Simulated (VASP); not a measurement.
# LaB6 (P4mm) in VASP: single point with PBE

Aim: the single point of LaB6 with PBE.

Everything below comes from runs of VASP 6.6.1. Logs are shortened: lines on timing, memory, paths and dates and some standing lists are left out, and cuts for length are marked.

**1. The cell of the first run**

The structure is tetragonal, space group P4mm (No. 99). The conventional cell has a = 4.061 Å, b = 4.061 Å, c = 5.549 Å, α = 90.00°, β = 90.00°, γ = 90.00°. Within 3.6 Å of La (site symmetry 4mm) lie 14 B at 2.75 to 2.96 Å. B (site symmetry m) has 4 B at 1.59 to 1.75 Å within 2.1 Å. Within 3.1 Å of B (site symmetry 4mm) lie 8 B at 2.34 Å and 2 La at 2.75 to 2.80 Å. Within 2.3 Å of B (site symmetry 4mm) lie 4 B at 1.74 Å.

The cell was generated, and may not be a known phase.

**2. Single point, PBE**

Contents of INCAR:

```
SYSTEM = LaB6
ALGO = Normal ; EDIFF = 1E-6
ENCUT = 500 ; GGA = PE
GGA_COMPAT = .FALSE. ; ISIF = 2
ISMEAR = 0 ; LASPH = .TRUE.
LCHARG = .FALSE. ; LMAXMIX = 6
LREAL = .FALSE. ; LWAVE = .FALSE.
NBANDS = 24 ; NELM = 200
PREC = Accurate ; SIGMA = 0.2
```

Contents of KPOINTS:

```
k-points
0
G
  4 4 3
  0 0 0
```

Contents of POSCAR:

```
LaB6
1.0
    4.0614629818      0.0000000000      0.0000000000
    0.0000000000      4.0614629818      0.0000000000
    0.0000000000      0.0000000000      5.5491599972
La B
1 6
Direct
    0.5000000000      0.5000000000      0.5787838951
    0.3045812648      0.0000000000      0.2290073056
    0.6954187352      0.0000000000      0.2290073056
    0.0000000000      0.3045812648      0.2290073056
    0.0000000000      0.6954187352      0.2290073056
    0.5000000000      0.5000000000      1.0739358950
    0.0000000000      0.0000000000      0.4496930375
```

Potentials or basis: VASP PAW PBE potentials, release 64 (La, B).

Run with:

```console
> cat potpaw_PBE.64/La/POTCAR potpaw_PBE.64/B/POTCAR > POTCAR
> mpirun -np 1 vasp_std > vasp.out
```

OUTCAR:

```text
SYSTEM = LaB6
   EDIFF = 1E-6
   ENCUT = 500
   GGA = PE
   ISIF = 2
   ISMEAR = 0
   LASPH = .TRUE.
   LREAL = .FALSE.
   NELM = 200
   PREC = Accurate

 ion  position               nearest neighbor table
   1  0.500  0.500  0.579-   6 2.75   6 2.80   4 2.92   5 2.92   2 2.92   3 2.92   2 2.92   3 2.92
                             4 2.92   5 2.92
   2  0.305  0.000  0.229-   3 1.59   7 1.74   5 1.75   4 1.75   1 2.92   1 2.92
   3  0.695  0.000  0.229-   2 1.59   7 1.74   5 1.75   4 1.75   1 2.92   1 2.92
   4  0.000  0.305  0.229-   5 1.59   7 1.74   2 1.75   3 1.75   1 2.92   1 2.92
   5  0.000  0.695  0.229-   4 1.59   7 1.74   2 1.75   3 1.75   1 2.92   1 2.92
   6  0.500  0.500  0.074-   1 2.75   1 2.80
   7  0.000  0.000  0.450-   2 1.74   3 1.74   4 1.74   5 1.74

  LATTYP: Found a simple tetragonal cell.
 ALAT       =     4.0614629818
 C/A-ratio  =     1.3662958451

  Lattice vectors:

 A1 = (   4.0614629818,   0.0000000000,   0.0000000000)
 A2 = (   0.0000000000,   4.0614629818,   0.0000000000)
 A3 = (   0.0000000000,   0.0000000000,   5.5491599972)

Analysis of symmetry for initial positions (statically):
=====================================================================
 Subroutine PRICEL returns:
 Original cell was already a primitive cell.

 Routine SETGRP: Setting up the symmetry group for a
 simple tetragonal supercell.

 Subroutine GETGRP returns: Found  8 space group operations
 (whereof  8 operations were pure point group operations)
 out of a pool of 16 trial point group operations.

The static configuration has the point symmetry C_4v.

Analysis of symmetry for dynamics (positions and initial velocities):
=====================================================================
 Subroutine PRICEL returns:
 Original cell was already a primitive cell.

 Routine SETGRP: Setting up the symmetry group for a
 simple tetragonal supercell.

 Subroutine GETGRP returns: Found  8 space group operations
 (whereof  8 operations were pure point group operations)
 out of a pool of 16 trial point group operations.

The dynamic configuration has the point symmetry C_4v.

 Subroutine INISYM returns: Found  8 space group operations
 (whereof  8 operations are pure point group operations),
 and found     1 'primitive' translations

----------------------------------------------------------------------------------------

                                     Primitive cell

  volume of cell :      91.5361

  direct lattice vectors                    reciprocal lattice vectors
     4.061462982  0.000000000  0.000000000     0.246216697  0.000000000  0.000000000
     0.000000000  4.061462982  0.000000000     0.000000000  0.246216697  0.000000000
     0.000000000  0.000000000  5.549159997     0.000000000  0.000000000  0.180207455

  length of vectors
     4.061462982  4.061462982  5.549159997     0.246216697  0.246216697  0.180207455

  position of ions in fractional coordinates (direct lattice)
     0.500000000  0.500000000  0.578783895
     0.304581265  0.000000000  0.229007306
     0.695418735  0.000000000  0.229007306
     0.000000000  0.304581265  0.229007306
     0.000000000  0.695418735  0.229007306
     0.500000000  0.500000000  0.073935895
     0.000000000  0.000000000  0.449693037

  ion indices of the primitive-cell ions
   primitive index   ion index
                 1           1
                 2           2
                 3           3
                 4           4
                 5           5
                 6           6
                 7           7

----------------------------------------------------------------------------------------

 KPOINTS: k-points

Automatic generation of k-mesh.
 Grid dimensions read from file:
 generate k-points for:    4    4    3

 Generating k-lattice:

  Cartesian coordinates                     Fractional coordinates (reciprocal lattice)
     0.061554174  0.000000000  0.000000000     0.250000000  0.000000000  0.000000000
     0.000000000  0.061554174  0.000000000     0.000000000  0.250000000  0.000000000
     0.000000000  0.000000000  0.060069152     0.000000000  0.000000000  0.333333333

  Length of vectors
     0.061554174  0.061554174  0.060069152

  Shift w.r.t. Gamma in fractional coordinates (k-lattice)
     0.000000000  0.000000000  0.000000000

 Subroutine IBZKPT returns following result:
 ===========================================

 Found     12 irreducible k-points:

 Following reciprocal coordinates:
            Coordinates               Weight
  0.000000  0.000000  0.000000      1.000000
  0.250000  0.000000  0.000000      4.000000
  0.500000  0.000000  0.000000      2.000000
  0.250000  0.250000  0.000000      4.000000
  0.500000  0.250000  0.000000      4.000000
  0.500000  0.500000  0.000000      1.000000
  0.000000  0.000000  0.333333      2.000000
  0.250000  0.000000  0.333333      8.000000
  0.500000  0.000000  0.333333      4.000000
  0.250000  0.250000  0.333333      8.000000
  0.500000  0.250000  0.333333      8.000000
  0.500000  0.500000  0.333333      2.000000
   k-points           NKPTS =     12   k-points in BZ     NKDIM =     12   number of bands    NBANDS=     24
   number of dos      NEDOS =    301   number of ions     NIONS =      7
   total plane-waves  NPLWV =  36000
   dimension x,y,z NGX =    30 NGY =   30 NGZ =   40
   dimension x,y,z NGXF=    60 NGYF=   60 NGZF=   80
   ions per type =               1   6
   NGX,Y,Z   is equivalent  to a cutoff of  12.28, 12.28, 11.98 a.u.
   NGXF,Y,Z  is equivalent  to a cutoff of  24.56, 24.56, 23.97 a.u.
 SYSTEM =  LaB6
   PREC   = accura    normal or accurate (medium, high low for compatibility)
   ISTART =      0    job   : 0-new  1-cont  2-samecut
   ICHARG =      2    charge: 1-file 2-atom 10-const
   ISPIN  =      1    spin polarized calculation?
   LNONCOLLINEAR =      F non collinear calculations
   LSORBIT =      F    spin-orbit coupling
   LASPH  =      T    aspherical Exc in radial PAW
   ENCUT  =  500.0 eV  36.75 Ry    6.06 a.u.   7.40  7.40 10.12*2*pi/ulx,y,z
   NELM   =    200;   NELMIN=  2; NELMDL= -5     # of ELM steps
   EDIFF  = 0.1E-05   stopping-criterion for ELM
   LREAL  =      F    real-space projection
   EDIFFG = 0.1E-04   stopping-criterion for IOM
   NSW    =      0    number of steps for IOM
   IBRION =     -1    ionic relax: 0-MD 1-quasi-New 2-CG
   NFREE  =      0    steps in history (QN), initial steepest desc. (CG)
   ISIF   =      2    stress and relaxation
   ISYM   =      2    0-nonsym 1-usesym 2-fastsym
   POTIM  = 0.5000    time-step for ionic-motion
   TEBEG  =    0.0;   TEEND  =   0.0 temperature during run
   PSTRESS=    0.0 pullay stress
   NELECT =      29.0000    total number of electrons
   NUPDOWN=      -1.0000    fix difference up-down
   EMIN   =  10.00;   EMAX   =-10.00  energy-range for DOS
   EFERMI =   0.00;   METHOD = LEGACY
   ISMEAR =     0;   SIGMA  =   0.20  broadening in eV -4-tet -1-fermi 0-gaus
   EFERMI_NEDOS =   21; number of points for ismear=-14 and -15
   IALGO  =     38    algorithm
   IMIX   =      4    mixing-type and parameters
     AMIX     =   0.40;   BMIX     =  1.00
     AMIX_MAG =   1.60;   BMIX_MAG =  1.00
  volume/ion in A,a.u.               =      13.08        88.25
  Fermi-wavevector in a.u.,A,eV,Ry     =   1.116032  2.108995 16.946437  1.245528
  Thomas-Fermi vector in A             =   2.252642
   LORBIT       =      0    0 simple, 1 ext, 2 COOP (PROOUT), +10 PAW based schemes
   GGA     = PE    functional components
   LHFCALC =     F    Hartree Fock is set to
   AEXX    =    0.0000 exact exchange contribution
   IVDW    =     0    specifies the selected vdW correction
   LEPSILON=     F    determine dielectric tensor
   LRPA    =     F    only Hartree local field effects (RPA)
 non-spin polarized calculation
 Gauss-broadening in eV      SIGMA  =   0.20
  energy-cutoff  :      500.00
  volume of cell :       91.54
 maximum number of plane-waves:      2373
 NGX is ok and might be reduce to    30

 number of electron      28.9999999 magnetization

 Free energy of the ion-electron system (eV)
  ---------------------------------------------------
  ext. energy  EPLUGINS =         0.00000000
  ---------------------------------------------------
  free energy    TOTEN  =       -41.34186184 eV

  energy without entropy =      -41.29631117  energy(sigma->0) =      -41.31908650

 E-fermi :   5.5551     XC(G=0):  -9.9717

 val. band max:        5.4465077244   @ k =   0.5000   0.2500   0.0000
 cond. band min:       5.6184983221   @ k =   0.2500   0.2500   0.0000
 fundamental gap:      0.1719905977
 Fermi energy:         5.5551493203

 k-point     1 :       0.0000    0.0000    0.0000
  band No.  band energies     occupation
      1     -26.8497      2.00000
      2     -11.0383      2.00000
      3     -10.5267      2.00000
      4     -10.5267      2.00000
      5      -8.1845      2.00000
      6      -3.4296      2.00000
[... 16 lines left out ...]
     23       8.2047      0.00000
     24       8.7128      0.00000

 k-point     2 :       0.2500    0.0000    0.0000
  band No.  band energies     occupation
      1     -26.8350      2.00000
      2     -11.0171      2.00000
      3     -10.7746      2.00000
      4     -10.4918      2.00000
      5      -7.9117      2.00000
      6      -4.1957      2.00000
[... 16 lines left out ...]
     23       8.2466      0.00000
     24       8.4290      0.00000

 k-point     3 :       0.5000    0.0000    0.0000
  band No.  band energies     occupation
      1     -26.8202      2.00000
      2     -11.1646      2.00000
      3     -10.8139      2.00000
      4     -10.4563      2.00000
      5      -7.5868      2.00000
      6      -5.0358      2.00000
[... 16 lines left out ...]
     23       8.2262      0.00000
     24       8.3401      0.00000

 k-point     4 :       0.2500    0.2500    0.0000
  band No.  band energies     occupation
      1     -26.8206      2.00000
      2     -10.9642      2.00000
      3     -10.7512      2.00000
      4     -10.7158      2.00000
      5      -7.7369      2.00000
      6      -4.1636      2.00000
[... 16 lines left out ...]
     23       8.1777      0.00000
     24       8.7097      0.00000

 k-point     5 :       0.5000    0.2500    0.0000
  band No.  band energies     occupation
      1     -26.8060      2.00000
      2     -11.0680      2.00000
      3     -10.8001      2.00000
      4     -10.6787      2.00000
      5      -7.5404      2.00000
      6      -4.6200      2.00000
[... 16 lines left out ...]
     23       8.1990      0.00000
     24       8.3249      0.00000

 k-point     6 :       0.5000    0.5000    0.0000
  band No.  band energies     occupation
      1     -26.7917      2.00000
      2     -10.9644      2.00000
      3     -10.9644      2.00000
      4     -10.7028      2.00000
      5      -7.4943      2.00000
      6      -3.8240      2.00000
[... 16 lines left out ...]
     23       8.4686      0.00000
     24       8.4686      0.00000

 k-point     7 :       0.0000    0.0000    0.3333
  band No.  band energies     occupation
      1     -26.8493      2.00000
      2     -11.1315      2.00000
      3     -10.5227      2.00000
      4     -10.5227      2.00000
      5      -8.0253      2.00000
      6      -3.2700      2.00000
[... 16 lines left out ...]
     23       8.2352      0.00000
     24       8.4315      0.00000

 k-point     8 :       0.2500    0.0000    0.3333
  band No.  band energies     occupation
      1     -26.8347      2.00000
      2     -11.0702      2.00000
      3     -10.7880      2.00000
      4     -10.4881      2.00000
      5      -7.8336      2.00000
      6      -3.9708      2.00000
[... 16 lines left out ...]
     23       8.2791      0.00000
     24       8.5172      0.00000

 k-point     9 :       0.5000    0.0000    0.3333
  band No.  band energies     occupation
      1     -26.8199      2.00000
      2     -11.1495      2.00000
      3     -10.8744      2.00000
      4     -10.4529      2.00000
      5      -7.6242      2.00000
      6      -4.7513      2.00000
[... 16 lines left out ...]
     23       8.2961      0.00000
     24       8.7982      0.00000

 k-point    10 :       0.2500    0.2500    0.3333
  band No.  band energies     occupation
      1     -26.8202      2.00000
      2     -11.0006      2.00000
      3     -10.7449      2.00000
      4     -10.7338      2.00000
      5      -7.7018      2.00000
      6      -3.9187      2.00000
[... 16 lines left out ...]
     23       8.2629      0.00000
     24       8.4727      0.00000

 k-point    11 :       0.5000    0.2500    0.3333
  band No.  band energies     occupation
      1     -26.8057      2.00000
      2     -11.0560      2.00000
      3     -10.8389      2.00000
      4     -10.6863      2.00000
      5      -7.5575      2.00000
      6      -4.4332      2.00000
[... 16 lines left out ...]
     23       8.2374      0.00000
     24       8.3029      0.00000

 k-point    12 :       0.5000    0.5000    0.3333
  band No.  band energies     occupation
      1     -26.7914      2.00000
      2     -10.9560      2.00000
      3     -10.9560      2.00000
      4     -10.7474      2.00000
      5      -7.4858      2.00000
      6      -3.9132      2.00000
[... 16 lines left out ...]
     23       8.3739      0.00000
     24       8.3739      0.00000

------------------------ aborting loop because EDIFF is reached ----------------------------------------

  FORCE on cell =-STRESS in cart. coord.  units (eV):
  Direction    XX          YY          ZZ          XY          YZ          ZX
  --------------------------------------------------------------------------------------
  -------------------------------------------------------------------------------------
  Total        0.1930383      0.1930383     -0.1521385      0.0000000     -0.0000000      0.0000000
  in kB        3.3787940      3.3787940     -2.6629163      0.0000000     -0.0000000      0.0000000
  external PRESSURE =       1.3648906 kB  Pullay stress =       0.0000000 kB

 VOLUME and BASIS-vectors are now :
 -----------------------------------------------------------------------------
  energy-cutoff  :      500.00
  volume of cell :       91.54
      direct lattice vectors                 reciprocal lattice vectors
     4.061462982  0.000000000  0.000000000     0.246216697  0.000000000  0.000000000
     0.000000000  4.061462982  0.000000000     0.000000000  0.246216697  0.000000000
     0.000000000  0.000000000  5.549159997     0.000000000  0.000000000  0.180207455

 POSITION                                       TOTAL-FORCE (eV/Angst)
 -----------------------------------------------------------------------------------
      2.03073      2.03073      3.21176        -0.000000     -0.000000      0.015865
      1.23705      0.00000      1.27080        -0.055984      0.000000     -0.002776
      2.82442      0.00000      1.27080         0.055984      0.000000     -0.002776
      0.00000      1.23705      1.27080        -0.000000     -0.055984     -0.002776
      0.00000      2.82442      1.27080         0.000000      0.055984     -0.002776
      2.03073      2.03073      0.41028         0.000000      0.000000      0.025412
      0.00000      0.00000      2.49542         0.000000     -0.000000     -0.030174
 -----------------------------------------------------------------------------------
    total drift:                                0.000000      0.000000     -0.000468

  FREE ENERGIE OF THE ION-ELECTRON SYSTEM (eV)
  ---------------------------------------------------
  free  energy   TOTEN  =       -41.3418618353 eV

  energy  without entropy=      -41.2963111725  energy(sigma->0) =      -41.31908650
```

Wall time 36 s (1 thread of Intel Xeon 8481C, shared host); peak memory 0.2 GiB.

What came out:

```
Free energy            : -41.3419 eV
Pressure               : 0.1 GPa
Largest force          : 0.056 eV/Å
Band gap on the k mesh : zero (an odd number of electrons rules out a gap without spin polarisation)
```

Forces in eV/Å, atoms in the order of the input:
```
La   0.000  0.000  0.016
B   -0.056  0.000 -0.003
B    0.056  0.000 -0.003
B    0.000 -0.056 -0.003
B    0.000  0.056 -0.003
B    0.000  0.000  0.025
B    0.000  0.000 -0.030
```

Caveat: the k points lie up to 0.39 Å⁻¹ apart, too coarse for converged energies and pressures of a metal; spin-orbit coupling is left out, which moves the levels of the heavy elements; an odd number of electrons without spin polarisation forces a metal; a magnetic or distorted state may lie lower.

The gap in the log of VASP goes by the Fermi energy; the results here count the filled bands.